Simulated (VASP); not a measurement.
Input of a VASP 6.6.1 run:

Contents of POSCAR:

```
BaTiO3
1.0
    3.9939696187      0.0000000000      0.0000000000
    0.0000000000      3.9939696187      0.0000000000
    0.0000000000      0.0000000000      3.9941038410
Ba Ti O
1 1 3
Direct
    0.0000000000      0.0000000000      0.0000000000
    0.4349500257      0.4349500257      0.4349522117
    0.5000000000      0.5000000000      0.0000000000
    0.5000000000      0.0000000000      0.5000000000
    0.0000000000      0.5000000000      0.5000000000
```

The input INCAR.step1:

```
PREC     = Accurate       # precision mode
ENCUT    = 520            # plane-wave cutoff, eV
ISMEAR   = 0              # smearing method
SIGMA    = 0.05           # smearing width, eV
LREAL    = F              # projectors in reciprocal space
LASPH    = T              # aspherical terms in the spheres
NELM     = 60             # most SCF steps
NBANDS   = 28             # bands
GGA      = PE             # functional
ALGO     = Normal         # electronic algorithm
EDIFF    = 1E-4           # SCF threshold, eV
LWAVE    = T              # write WAVECAR
LCHARG   = F              # write CHGCAR
```

File INCAR.step2:

```
PREC     = Accurate       # precision mode
ENCUT    = 520            # plane-wave cutoff, eV
EDIFF    = 1E-6           # SCF threshold, eV
ISMEAR   = 0              # smearing method
SIGMA    = 0.05           # smearing width, eV
LREAL    = F              # projectors in reciprocal space
LASPH    = T              # aspherical terms in the spheres
NELM     = 60             # most SCF steps
ALGO     = Normal         # electronic algorithm
ISIF     = 2              # what is computed and relaxed
LWAVE    = F              # write WAVECAR
LCHARG   = F              # write CHGCAR
METAGGA  = R2SCAN         # meta-GGA
LMIXTAU  = T            
NBANDS   = 28             # bands
ISTART   = 1
```

KPOINTS

```
regular mesh
0
Gamma
  8 8 8
```

Potentials or basis: VASP PAW PBE potentials, release 64 (Ba_sv, Ti_sv, O).

The run is started by

```bash
$ cat potpaw_PBE.64/Ba_sv/POTCAR potpaw_PBE.64/Ti_sv/POTCAR potpaw_PBE.64/O/POTCAR > POTCAR
$ cp INCAR.step1 INCAR
$ mpirun -np 1 vasp_std > vasp.out
$ cp INCAR.step2 INCAR
$ mpirun -np 1 vasp_std > vasp.out
```

Problem. Predict the band gap on the k mesh.

Solution. 3.96 eV (least direct gap 4.33 eV).

Problem. Estimate the pressure.

Solution. 13.4 GPa.

Problem. Estimate the largest force.

Solution. 4.758 eV/Å.

Stress tensor (GPa, compression positive):
```
13.43  1.13  1.13
 1.13 13.43  1.13
 1.13  1.13 13.42
```

Caveat: the cell differs from its parent crystal (atom 2 (Ti) moved -0.450 Å along Cartesian [1 1 1]); the cell stands under pressure; the PAW data sets were made with another functional, which shifts forces and pressure a little; spin-orbit coupling is left out, which moves the levels of the heavy elements. A k mesh can miss the band edges.

The r2SCAN single point behind this (5 atoms in its input) took 7.6 min on one MPI rank of Intel Xeon 6975P-C (Granite Rapids). The host was shared with other jobs, which can slow a run.
